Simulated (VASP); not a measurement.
Runs of VASP 6.6.1 on MoS2. The structure is that of space group P6_3/mmc (No. 194), or close to it. The cells are those of the table. 

```csv
cell,gap on the mesh (eV),pressure (GPa),largest force (eV/Å)
"a = 3.115, b = 3.115, c = 13.403 Å, angles 90.0, 90.0, 120.0°, 6 atoms",(b),(c),1.59
"a = 3.011, b = 3.011, c = 12.046 Å, angles 90.0, 90.0, 120.0°, 6 atoms",0.89,25.8,2.58
"a = 3.047, b = 3.047, c = 11.757 Å, angles 90.0, 90.0, 120.0°, 6 atoms",0.68,26.3,3.12
"a = 2.974, b = 2.974, c = 12.342 Å, angles 90.0, 90.0, 120.0°, 6 atoms",1.09,25.4,2.04
"a = 3.146, b = 3.146, c = 14.040 Å, angles 90.0, 90.0, 120.0°, 6 atoms",(a),-14.1,2.75
```

Alike in all rows: task single point; level PBEsol; potentials or basis VASP PAW PBE potentials, release 64 (Mo_sv, S); no spin polarisation; k mesh 12 × 12 × 4; cutoff (eV) 520; smearing methfessel-paxton 0.2 eV.

Task: Estimate the missing entries.

Result: (a) 0.97; (b) 1.16; (c) -7.0.

Caveats: the PAW data sets were made with another functional, which shifts forces and pressure a little; this functional lacks dispersion, which binds layers or chains, so the pressure and a relaxed spacing across them are unreliable; the stress differs along the axes, from -16 to -3 GPa (at least some runs); the cell stands under pressure (at least some runs); the stress differs along the axes, from 23 to 33 GPa (at least some runs); the stress differs along the axes, from 22 to 27 GPa (at least some runs); the stress differs along the axes, from -26 to -8 GPa (at least some runs).

A k mesh can miss the band edges, and the runs leave out spin-orbit coupling on Mo.

Run times: 5 timed runs behind this (PBEsol single point; inputs of 6 atoms) took 94 s to 1.8 min of wall time each (median 96 s), on one MPI rank of AMD EPYC 9R45 (Zen 5) or Intel Xeon 6975P-C (Granite Rapids). Launch command: `mpirun -np 1 vasp_std > vasp.out`. The hosts were shared, so the times are rough.
